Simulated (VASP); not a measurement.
Runs of VASP 6.6.1 on NbC. The structure is that of space group Fm-3m (No. 225), or close to it. The cells are those of the table. 

```csv
level,cell,smearing,pressure (GPa),moment (μB)
PBE,"a = 3.171 Å, angles 60.0°, 2 atoms",gaussian 0.05 eV,-0.5,0.00
PBE,"a = 3.175 Å, angles 60.0°, 2 atoms",gaussian 0.05 eV,-1.7,0.00
PBE,"a = 3.171 Å, angles 60.0°, 2 atoms",fermi-dirac 0.025 eV,-0.5,0.00
PBE+D4,"a = 3.171 Å, angles 60.0°, 2 atoms",gaussian 0.05 eV,(a),0.00
```

Alike in all rows: task single point; potentials or basis VASP PAW PBE potentials, release 64 (Nb_sv, C); spin non-collinear, zero start, SOC; k mesh 14 × 14 × 14; cutoff (eV) 600.

**Question.** Fill in the values left out.

**Answer.** (a) -5.6.

Caveats: the cell stands under tension (at least some runs).

Cost: 4 timed runs behind this (inputs of 2 atoms) took 5.9 to 8.7 min of wall time each, on one MPI rank of virtual AMD Turin. The hosts were shared with other jobs.
